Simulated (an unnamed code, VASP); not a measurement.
One calculation of WSe2, two programs

The input INCAR:

```
SYSTEM = WSe2
ALGO = Normal ; DIPOL = 0.5 0.5 0.407
EDIFF = 1E-6 ; ENCUT = 520
GGA = PE ; IDIPOL = 3
ISIF = 2 ; ISMEAR = 0
IVDW = 12 ; LASPH = .TRUE.
LCHARG = .TRUE. ; LDIPOL = .TRUE.
LELF = .TRUE. ; LREAL = .FALSE.
LVACPOTAV = .TRUE. ; LVHAR = .TRUE.
LWAVE = .FALSE. ; NBANDS = 35
NELM = 100 ; PREC = Accurate
SIGMA = 0.05
```

KPOINTS

```
k-points
0
G
  9 9 1
  0 0 0
```

The input POSCAR:

```
WSe2
1.0
    3.2854929709      0.0000000000      0.0000000000
   -1.6427464855      2.8453203767      0.0000000000
    0.0000000000      0.0000000000     24.2386466774
Se W
4 2
Direct
    0.3333333333      0.6666666667      0.1856539294
    0.3333333333      0.6666666667      0.3246601777
    0.7777777778      0.2222222222      0.4900984571
    0.7777777778      0.2222222222      0.6291047054
    0.6666666667      0.3333333333      0.2551570536
    0.4444444444      0.5555555556      0.5596015813
```

Input for the unnamed code:

```yaml
crystal:
  lattice:
    - [3.2854929709, 0.0, 0.0]
    - [-1.6427464855, 2.8453203767, 0.0]
    - [0.0, 0.0, 24.2386466774]
  atoms:
    - { symbol: Se, position: [0.3333333333, 0.6666666667, 0.1856539294] }
    - { symbol: W, position: [0.6666666667, 0.3333333333, 0.2551570536] }
    - { symbol: Se, position: [0.3333333333, 0.6666666667, 0.3246601777] }
    - { symbol: Se, position: [0.7777777778, 0.2222222222, 0.4900984571] }
    - { symbol: W, position: [0.4444444444, 0.5555555556, 0.5596015813] }
    - { symbol: Se, position: [0.7777777778, 0.2222222222, 0.6291047054] }
basis:
  ecutwfc: 420
kpoints:
  mp_grid: { grid: [9, 9, 1] }
hamiltonian:
  xc: pbe
  pseudopotentials: { kind: paw, paw: { folder: soft_1 } }
  dispersion: d3bj
scf:
  occupations: { method: gaussian, width: 0.05 }
output:
  forces: true
  eigenvalues: true
efield:
  axis: 3
  dipole_correction: true
  ramp_width: 0.04
```

Alike in both runs: task single point; functional PBE; dispersion D3(BJ); k mesh 9 × 9 × 1; occupations gaussian, width 0.05 eV; no spin polarisation.

|  | VASP | unnamed code |
| --- | --- | --- |
| version | VASP 6.6.1 | unnamed code |
| potentials or method | VASP PAW PBE potentials, release 64 (Se, W_sv) | scalar-relativistic, plane waves, PAW |
| plane-wave cutoff (eV) | 520 | 420 |
| valence electrons in the cell | 52 | 92 |

```tsv
	VASP	unnamed code	unnamed code less VASP
gap on the k mesh at the Fermi level (eV)	1.59	1.59	-0.001
least direct gap on the mesh (eV)	1.66	1.66	+0.004
rms of the force components (eV/Å)	0.049	0.032	-0.0170
```

VASP's potentials hold 52 valence electrons a cell and the unnamed code's 92, so a difference there can come from the potentials and not from the codes.

Neither program's run includes spin-orbit coupling.

Time and hardware:

|  | unnamed code | VASP |
| --- | --- | --- |
| wall time | 35 s | not given |
| run on | 2 threads | 1 core |
| processor | Arm Neoverse N1 | Intel Xeon 6975P-C (Granite Rapids) |
| launch command | `dft run input.yaml --threads 2 --pin off --max-ram 6144MiB --backend cpu --events-out ev --progress --plain --runs-dir out` | `mpirun -np 1 vasp_std > vasp.out` |

Each run was timed once on a shared host, so it is rough. A run may also have computed things that aren't shown. The unnamed code was a development build.
